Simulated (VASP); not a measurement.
Here is a VASP 6.6.1 calculation.

The input POSCAR:

```
CdS
1.0
    4.2611700000      0.0000000000      0.0000000000
   -2.1305850000      3.6902814698      0.0000000000
    0.0000000000      0.0000000000      5.8041730000
Cd S
1 1
Direct
    0.0000000000      0.0000000000      0.4426920000
    0.6666666667      0.3333333333      0.4343080000
```

File INCAR.step1:

```
  PREC = Accurate
  ENCUT = 550
  ISMEAR = 0
  SIGMA = 0.01
  LREAL = False
  LASPH = True
  NELM = 120
  NBANDS = 16
  GGA = PE
  ALGO = Normal
  EDIFF = 1E-5
  LWAVE = True
  LCHARG = False
  GGA_COMPAT = False
```

INCAR.step2

```
  PREC = Accurate
  ENCUT = 550
  EDIFF = 1E-6
  ISMEAR = 0
  SIGMA = 0.01
  LREAL = False
  LASPH = True
  NELM = 120
  ALGO = Normal
  ISIF = 2
  LWAVE = False
  LCHARG = True
  METAGGA = R2SCAN
  LMIXTAU = True
  LELF = True
  LVHAR = True
  NBANDS = 16
  ISTART = 1
  GGA_COMPAT = False
```

File KPOINTS:

```
Automatic mesh
0
Gamma
  6 6 2
```

Potentials or basis: VASP PAW PBE potentials, release 64 (Cd, S).

Command:

```console
$ cat potpaw_PBE.64/Cd/POTCAR potpaw_PBE.64/S/POTCAR > POTCAR
$ cp INCAR.step1 INCAR
$ mpirun -np 1 vasp_std > vasp.out
$ cp INCAR.step2 INCAR
$ mpirun -np 1 vasp_std > vasp.out
```

Problem. What does it give for the pressure?

Solution. -0.7 GPa.

Problem. Predict the band gap on the k mesh.

Solution. 1.90 eV.

Stress tensor (GPa, compression positive):
```
-0.99  0.00  0.00
 0.00 -0.99  0.00
 0.00  0.00 -0.05
```

Caveat: the k points lie up to 0.54 Å⁻¹ apart; the PAW data sets were made with another functional, which shifts forces and pressure a little. A k mesh can miss the band edges.

The r2SCAN single point behind this (2 atoms in its input) took 44 s of wall time on one MPI rank of Intel Xeon 6975P-C (Granite Rapids). The host was shared with other jobs.
